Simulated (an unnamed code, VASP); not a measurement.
**BN in VASP and in the unnamed code**

```
B N
1.0
     2.54057    0.00000    0.00000
    -1.27029    2.20020    0.00000
     0.00000    0.00000    4.20264
B N
2 2
Cartesian
  1.2703 0.7334 4.2015
  0.0000 1.4668 2.1002
  1.2703 0.7334 2.6278
  0.0000 1.4668 0.5264
```

Alike in both runs: functional PBEsol; k mesh 12 × 12 × 6; occupations gaussian, width 0.02 eV; no spin polarisation.

The unnamed code relaxed the structure, and its values are those at the end. VASP's run is a single point on that final structure, the one shown.

```csv
,VASP,unnamed code
version,VASP 6.6.1,unnamed code
potentials or method,"VASP PAW PBE potentials, release 64 (B, N)","scalar-relativistic, plane waves, PAW"
plane-wave cutoff (eV),600,420
valence electrons in the cell,16,16
```

```tsv
	VASP	unnamed code	unnamed code less VASP
gap on the k mesh at the Fermi level (eV)	4.95	4.96	+0.013
least direct gap on the mesh (eV)	8.23	8.23	+0.001
pressure (GPa)	0.5	0.0	-0.51
```

VASP's potentials were made for PBE, not for PBEsol, and the unnamed code warns of the same on its side. The functional is the same, so the differences come from potentials, cutoffs and numerics.

How long it took:

- unnamed code: 5.2 s of wall time on 4 threads of an Arm Neoverse V2, started by `dft run input.yaml --threads 4 --pin off --max-ram 10240MiB --backend cpu --events-out ev --progress --plain --runs-dir out`.

Each run was timed once on a host shared with other jobs, which can slow it. The unnamed code's time covers its whole relaxation, of 8 steps. The unnamed code was a development build. These times show the scale of the cost.
